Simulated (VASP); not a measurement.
# LiTlSe2 (P-4m2) in VASP: single point with HSE06

Aim: the single point of LiTlSe2 with HSE06.

Program: VASP 6.6.1. These are calculated values, not measurements. Logs are shortened: lines on timing, memory, paths and dates and some standing lists are left out, and cuts for length are marked.

## (1) The cell of the first run

It takes space group P-4m2 (No. 115, tetragonal). The conventional cell has a = 4.110 Å, b = 4.110 Å, c = 6.271 Å, α = 90.00°, β = 90.00°, γ = 90.00°. Li (site symmetry -4m2) has 4 Se at 2.52 Å within 3.3 Å. Se (site symmetry 2mm) has 2 Li at 2.52 Å and 2 Tl at 2.65 Å within 3.3 Å. Within 3.5 Å of Tl (site symmetry -4m2) lie 4 Se at 2.65 Å.

## (2) Single point, HSE06 (epitaxial xy strain -3.6%)

POSCAR

```
LiTlSe2
1.0
    4.1099971272      0.0000000000      0.0000000000
    0.0000000000      4.1099971272      0.0000000000
    0.0000000000      0.0000000000      6.2708670684
Li Se Tl
1 2 1
Direct
    0.0000000000      0.0000000000      0.0000000000
    0.0000000000      0.5000000000      0.2321512576
    0.5000000000      0.0000000000      0.7678487424
    0.5000000000      0.5000000000      0.5000000000
```

INCAR.step1

```
SYSTEM = LiTlSe2
PREC = Accurate
ENCUT = 520
EDIFF = 1E-5
ISMEAR = 0
SIGMA = 0.01
LREAL = .False.
LASPH = .True.
NELM = 100
ALGO = Normal
ISIF = 2
LWAVE = .True.
LCHARG = .False.
NBANDS = 22
GGA = PE
```

INCAR.step2

```
SYSTEM = LiTlSe2
PREC = Accurate
ENCUT = 520
EDIFF = 1E-7
ISMEAR = 0
SIGMA = 0.01
LREAL = .False.
LASPH = .True.
NELM = 100
ALGO = Normal
ISIF = 2
LWAVE = .False.
LCHARG = .False.
GGA = PE
LHFCALC = .True.
HFSCREEN = 0.2079
PRECFOCK = Normal
NBANDS = 22
ISTART = 1
```

KPOINTS

```
regular mesh
0
Gamma
  4 4 4
  0 0 0
```

Potentials or basis: VASP PAW PBE potentials, release 64 (Li_sv, Se, Tl_d).

Command:

```sh
$ cat potpaw_PBE.64/Li_sv/POTCAR potpaw_PBE.64/Se/POTCAR potpaw_PBE.64/Tl_d/POTCAR > POTCAR
$ cp INCAR.step1 INCAR
$ mpirun -np 1 vasp_std > vasp.out
$ cp INCAR.step2 INCAR
$ mpirun -np 1 vasp_std > vasp.out
```

OUTCAR:

```text
SYSTEM = LiTlSe2
   PREC = Accurate
   ENCUT = 520
   EDIFF = 1E-7
   ISMEAR = 0
   LREAL = .False.
   LASPH = .True.
   NELM = 100
   ISIF = 2
   GGA = PE
   LHFCALC = .True.
   HFSCREEN = 0.2079
   PRECFOCK = Normal
   ISTART = 1

 ion  position               nearest neighbor table
   1  0.000  0.000  0.000-   2 2.52   3 2.52   2 2.52   3 2.52
   2  0.000  0.500  0.232-   1 2.52   1 2.52   4 2.65   4 2.65
   3  0.500  0.000  0.768-   1 2.52   1 2.52   4 2.65   4 2.65
   4  0.500  0.500  0.500-   2 2.65   3 2.65   3 2.65   2 2.65

  LATTYP: Found a simple tetragonal cell.
 ALAT       =     4.1099971272
 C/A-ratio  =     1.5257594773

  Lattice vectors:

 A1 = (   4.1099971272,   0.0000000000,   0.0000000000)
 A2 = (   0.0000000000,   4.1099971272,   0.0000000000)
 A3 = (   0.0000000000,   0.0000000000,   6.2708670684)

Analysis of symmetry for initial positions (statically):
=====================================================================
 Subroutine PRICEL returns:
 Original cell was already a primitive cell.

 Routine SETGRP: Setting up the symmetry group for a
 simple tetragonal supercell.

 Subroutine GETGRP returns: Found  8 space group operations
 (whereof  8 operations were pure point group operations)
 out of a pool of 16 trial point group operations.

The static configuration has the point symmetry D_2d.

Analysis of symmetry for dynamics (positions and initial velocities):
=====================================================================
 Subroutine PRICEL returns:
 Original cell was already a primitive cell.

 Routine SETGRP: Setting up the symmetry group for a
 simple tetragonal supercell.

 Subroutine GETGRP returns: Found  8 space group operations
 (whereof  8 operations were pure point group operations)
 out of a pool of 16 trial point group operations.

The dynamic configuration has the point symmetry D_2d.

 Subroutine INISYM returns: Found  8 space group operations
 (whereof  8 operations are pure point group operations),
 and found     1 'primitive' translations

----------------------------------------------------------------------------------------

                                     Primitive cell

  volume of cell :     105.9280

  direct lattice vectors                    reciprocal lattice vectors
     4.109997127  0.000000000  0.000000000     0.243309173  0.000000000  0.000000000
     0.000000000  4.109997127  0.000000000     0.000000000  0.243309173  0.000000000
     0.000000000  0.000000000  6.270867068     0.000000000  0.000000000  0.159467581

  length of vectors
     4.109997127  4.109997127  6.270867068     0.243309173  0.243309173  0.159467581

  position of ions in fractional coordinates (direct lattice)
     0.000000000  0.000000000  0.000000000
     0.000000000  0.500000000  0.232151258
     0.500000000  0.000000000  0.767848742
     0.500000000  0.500000000  0.500000000

  ion indices of the primitive-cell ions
   primitive index   ion index
                 1           1
                 2           2
                 3           3
                 4           4

----------------------------------------------------------------------------------------

 KPOINTS: regular mesh

Automatic generation of k-mesh.
 Grid dimensions read from file:
 generate k-points for:    4    4    4

 Generating k-lattice:

  Cartesian coordinates                     Fractional coordinates (reciprocal lattice)
     0.060827293  0.000000000  0.000000000     0.250000000  0.000000000  0.000000000
     0.000000000  0.060827293  0.000000000     0.000000000  0.250000000  0.000000000
     0.000000000  0.000000000  0.039866895     0.000000000  0.000000000  0.250000000

  Length of vectors
     0.060827293  0.060827293  0.039866895

  Shift w.r.t. Gamma in fractional coordinates (k-lattice)
     0.000000000  0.000000000  0.000000000

 Subroutine IBZKPT returns following result:
 ===========================================

 Found     18 irreducible k-points:

 Following reciprocal coordinates:
            Coordinates               Weight
  0.000000  0.000000  0.000000      1.000000
  0.250000  0.000000  0.000000      4.000000
  0.500000  0.000000  0.000000      2.000000
  0.250000  0.250000  0.000000      4.000000
  0.500000  0.250000  0.000000      4.000000
  0.500000  0.500000  0.000000      1.000000
[... 10 lines left out ...]
  0.500000  0.250000  0.500000      4.000000
  0.500000  0.500000  0.500000      1.000000
   k-points           NKPTS =     18   k-points in BZ     NKDIM =     64   number of bands    NBANDS=     22
   number of dos      NEDOS =    301   number of ions     NIONS =      4
   total plane-waves  NPLWV =  49152
   dimension x,y,z NGX =    32 NGY =   32 NGZ =   48
   dimension x,y,z NGXF=    64 NGYF=   64 NGZF=   96
   ions per type =               1   2   1
   NGX,Y,Z   is equivalent  to a cutoff of  12.94, 12.94, 12.73 a.u.
   NGXF,Y,Z  is equivalent  to a cutoff of  25.89, 25.89, 25.45 a.u.
 SYSTEM =  LiTlSe2
   PREC   = accura    normal or accurate (medium, high low for compatibility)
   ISTART =      1    job   : 0-new  1-cont  2-samecut
   ICHARG =      0    charge: 1-file 2-atom 10-const
   ISPIN  =      1    spin polarized calculation?
   LNONCOLLINEAR =      F non collinear calculations
   LSORBIT =      F    spin-orbit coupling
   LASPH  =      T    aspherical Exc in radial PAW
   ENCUT  =  520.0 eV  38.22 Ry    6.18 a.u.   7.64  7.64 11.66*2*pi/ulx,y,z
   NELM   =    100;   NELMIN=  2; NELMDL=  0     # of ELM steps
   EDIFF  = 0.1E-06   stopping-criterion for ELM
   LREAL  =      F    real-space projection
   EDIFFG = 0.1E-05   stopping-criterion for IOM
   NSW    =      0    number of steps for IOM
   IBRION =     -1    ionic relax: 0-MD 1-quasi-New 2-CG
   NFREE  =      0    steps in history (QN), initial steepest desc. (CG)
   ISIF   =      2    stress and relaxation
   ISYM   =      3    0-nonsym 1-usesym 2-fastsym
   POTIM  = 0.5000    time-step for ionic-motion
   TEBEG  =    0.0;   TEEND  =   0.0 temperature during run
   PSTRESS=    0.0 pullay stress
   NELECT =      28.0000    total number of electrons
   NUPDOWN=      -1.0000    fix difference up-down
   EMIN   =  10.00;   EMAX   =-10.00  energy-range for DOS
   EFERMI =   0.00;   METHOD = LEGACY
   ISMEAR =     0;   SIGMA  =   0.01  broadening in eV -4-tet -1-fermi 0-gaus
   EFERMI_NEDOS =   21; number of points for ismear=-14 and -15
   IALGO  =     38    algorithm
   IMIX   =      1    mixing-type and parameters
     AMIX     =   0.40;   BMIX     =  1.00
     AMIX_MAG =   1.60;   BMIX_MAG =  1.00
  volume/ion in A,a.u.               =      26.48       178.71
  Fermi-wavevector in a.u.,A,eV,Ry     =   1.050648  1.985437 15.018948  1.103862
  Thomas-Fermi vector in A             =   2.185660
   LORBIT       =      0    0 simple, 1 ext, 2 COOP (PROOUT), +10 PAW based schemes
   GGA     = PE    functional components
   LHFCALC =     T    Hartree Fock is set to
   PRECFOCK=normal    Normal, Fast or Accurate (Low or Medium for compatibility)
   ENCUT4O =  -1.0   cutoff for four orbital integrals eV
   NKREDX  =     1    reduce k-point grid by
   NKREDY  =     1    reduce k-point grid by
   NKREDZ  =     1    reduce k-point grid by
   AEXX    =    0.2500 exact exchange contribution
   HFSCREEN=    0.2079 screening length (either q_TF or 0.3 A-1)
   HFSCREENC=   0.2079 screening length for correlation (either q_TF or 0.3 A-1)
   ENCUTFOCK=  -1.0 apply spherical cutoff to Coloumb kernel
   IVDW    =     0    specifies the selected vdW correction
   LEPSILON=     F    determine dielectric tensor
   LRPA    =     F    only Hartree local field effects (RPA)
 non-spin polarized calculation
 Gauss-broadening in eV      SIGMA  =   0.01
  energy-cutoff  :      520.00
  volume of cell :      105.93
 maximum number of plane-waves:      2880
 NGX is ok and might be reduce to    32

 number of electron      27.9999996 magnetization

 Free energy of the ion-electron system (eV)
  ---------------------------------------------------
  ext. energy  EPLUGINS =         0.00000000
  ---------------------------------------------------
  free energy    TOTEN  =       -16.15065132 eV

  energy without entropy =      -16.15065132  energy(sigma->0) =      -16.15065132

 E-fermi :   1.4949     XC(G=0):  -7.0825

 val. band max:        1.4314485933   @ k =   0.0000   0.0000   0.0000
 cond. band min:       2.7048598143   @ k =   0.0000   0.0000   0.0000
 fundamental gap:      1.2734112210
 Fermi energy:         1.4949233363

 k-point     1 :       0.0000    0.0000    0.0000
  band No.  band energies     occupation
      1     -46.2695      2.00000
      2     -12.3057      2.00000
      3     -12.0391      2.00000
      4     -10.8063      2.00000
      5     -10.8063      2.00000
      6     -10.6683      2.00000
[... 14 lines left out ...]
     21      11.4483      0.00000
     22      13.2500      0.00000

 k-point     2 :       0.2500    0.0000    0.0000
  band No.  band energies     occupation
      1     -46.2694      2.00000
      2     -12.2136      2.00000
      3     -12.0461      2.00000
      4     -10.8012      2.00000
      5     -10.7334      2.00000
      6     -10.5937      2.00000
[... 14 lines left out ...]
     21      11.1231      0.00000
     22      11.8052      0.00000

 k-point     3 :       0.5000    0.0000    0.0000
  band No.  band energies     occupation
      1     -46.2693      2.00000
      2     -12.1564      2.00000
      3     -12.0336      2.00000
      4     -10.7960      2.00000
      5     -10.7003      2.00000
      6     -10.6177      2.00000
[... 14 lines left out ...]
     21      10.6507      0.00000
     22      10.7386      0.00000

 k-point     4 :       0.2500    0.2500    0.0000
  band No.  band energies     occupation
      1     -46.2693      2.00000
      2     -12.1458      2.00000
      3     -12.0528      2.00000
      4     -10.7694      2.00000
      5     -10.6782      2.00000
      6     -10.6231      2.00000
[... 14 lines left out ...]
     21      10.5217      0.00000
     22      11.1131      0.00000

 k-point     5 :       0.5000    0.2500    0.0000
  band No.  band energies     occupation
      1     -46.2691      2.00000
      2     -12.1103      2.00000
      3     -12.0420      2.00000
      4     -10.7290      2.00000
      5     -10.6514      2.00000
      6     -10.6505      2.00000
[... 14 lines left out ...]
     21      11.3684      0.00000
     22      11.7032      0.00000

 k-point     6 :       0.5000    0.5000    0.0000
  band No.  band energies     occupation
      1     -46.2690      2.00000
      2     -12.0634      2.00000
      3     -12.0634      2.00000
      4     -10.6821      2.00000
      5     -10.6420      2.00000
      6     -10.6244      2.00000
[... 14 lines left out ...]
     21      12.5727      0.00000
     22      12.5727      0.00000

 k-point     7 :       0.0000    0.0000    0.2500
  band No.  band energies     occupation
      1     -46.2695      2.00000
      2     -12.2563      2.00000
      3     -12.0517      2.00000
      4     -10.8071      2.00000
      5     -10.8071      2.00000
      6     -10.6681      2.00000
[... 174 lines left out ...]
      6     -10.5936      2.00000
[... 14 lines left out ...]
     21      10.3360      0.00000
     22      10.7176      0.00000

 k-point    15 :       0.5000    0.0000    0.5000
  band No.  band energies     occupation
      1     -46.2693      2.00000
      2     -12.1656      2.00000
      3     -12.0212      2.00000
      4     -10.7969      2.00000
      5     -10.6886      2.00000
      6     -10.6175      2.00000
[... 14 lines left out ...]
     21      10.5416      0.00000
     22      10.8833      0.00000

 k-point    16 :       0.2500    0.2500    0.5000
  band No.  band energies     occupation
      1     -46.2693      2.00000
      2     -12.1320      2.00000
      3     -12.0528      2.00000
      4     -10.7701      2.00000
      5     -10.6652      2.00000
      6     -10.6228      2.00000
[... 14 lines left out ...]
     21      10.3013      0.00000
     22      11.1447      0.00000

 k-point    17 :       0.5000    0.2500    0.5000
  band No.  band energies     occupation
      1     -46.2691      2.00000
      2     -12.1190      2.00000
      3     -12.0414      2.00000
      4     -10.7295      2.00000
      5     -10.6501      2.00000
      6     -10.6436      2.00000
[... 14 lines left out ...]
     21      11.0314      0.00000
     22      11.5884      0.00000

 k-point    18 :       0.5000    0.5000    0.5000
  band No.  band energies     occupation
      1     -46.2690      2.00000
      2     -12.0717      2.00000
      3     -12.0717      2.00000
      4     -10.6817      2.00000
      5     -10.6423      2.00000
      6     -10.6204      2.00000
[... 14 lines left out ...]
     21       9.8113      0.00000
     22      11.3817      0.00000

------------------------ aborting loop because EDIFF is reached ----------------------------------------

  FORCE on cell =-STRESS in cart. coord.  units (eV):
  Direction    XX          YY          ZZ          XY          YZ          ZX
  --------------------------------------------------------------------------------------
  -------------------------------------------------------------------------------------
  Total        0.9998346      0.9998346     -0.4395170      0.0000000      0.0000000      0.0000000
  in kB       15.1226567     15.1226567     -6.6477647      0.0000000      0.0000000      0.0000000
  external PRESSURE =       7.8658496 kB  Pullay stress =       0.0000000 kB

 VOLUME and BASIS-vectors are now :
 -----------------------------------------------------------------------------
  energy-cutoff  :      520.00
  volume of cell :      105.93
      direct lattice vectors                 reciprocal lattice vectors
     4.109997127  0.000000000  0.000000000     0.243309173  0.000000000  0.000000000
     0.000000000  4.109997127  0.000000000     0.000000000  0.243309173  0.000000000
     0.000000000  0.000000000  6.270867068     0.000000000  0.000000000  0.159467581

 POSITION                                       TOTAL-FORCE (eV/Angst)
 -----------------------------------------------------------------------------------
      0.00000      0.00000      0.00000         0.000000      0.000000      0.000000
      0.00000      2.05500      1.45579        -0.000000     -0.000000      0.134925
      2.05500      0.00000      4.81508         0.000000     -0.000000     -0.134925
      2.05500      2.05500      3.13543         0.000000     -0.000000      0.000000
 -----------------------------------------------------------------------------------
    total drift:                                0.000000     -0.000001      0.000001

  FREE ENERGIE OF THE ION-ELECTRON SYSTEM (eV)
  ---------------------------------------------------
  free  energy   TOTEN  =       -16.1506513191 eV

  energy  without entropy=      -16.1506513191  energy(sigma->0) =      -16.15065132
```

It took 79 min on 1 thread of Intel Xeon Platinum 8259CL at 2.50GHz (Skylake/Cascade Lake), shared host; peak memory 0.39 GiB.

Results:

- Free energy: -16.1507 eV
- Largest force: 0.135 eV/Å
- Band gap on the k mesh: 1.27 eV

Forces on the atoms (eV/Å):
```
Li   0.000  0.000  0.000
Se   0.000  0.000  0.135
Se   0.000  0.000 -0.135
Tl   0.000  0.000  0.000
```

Levels at points of the mesh, in eV from the valence-band top:
```
           k point  band 11  band 12  band 13  band 14  band 15  band 16  band 17  band 18
(0.00, 0.00, 0.00)    -1.68    -0.45     0.00     0.00     1.27     4.20     6.27     6.76
(0.50, 0.00, 0.00)    -2.51    -2.00    -0.79    -0.47     3.16     6.34     6.37     7.36
(0.50, 0.50, 0.00)    -2.36    -2.01    -2.01    -1.59     2.22     3.89     3.89     7.16
(0.00, 0.00, 0.50)    -1.20    -1.20    -0.69    -0.69     3.02     4.27     5.82     7.72
(0.50, 0.00, 0.50)    -1.24    -0.89    -0.75    -0.47     1.55     5.41     6.92     6.99
(0.50, 0.50, 0.50)    -2.26    -2.26    -2.10    -1.93     3.78     5.76     5.76     7.40
```

Caveat: the cell differs from its parent crystal (epitaxial xy strain -3.6%); the cutoff is under 1.25 times the usual one of these potentials, so pressure, stress and relaxed cells hold a basis-set (Pulay) error; the PAW data sets were made with another functional, which shifts forces and pressure a little; spin-orbit coupling is left out, which moves the levels of the heavy elements. A k mesh can miss the band edges.
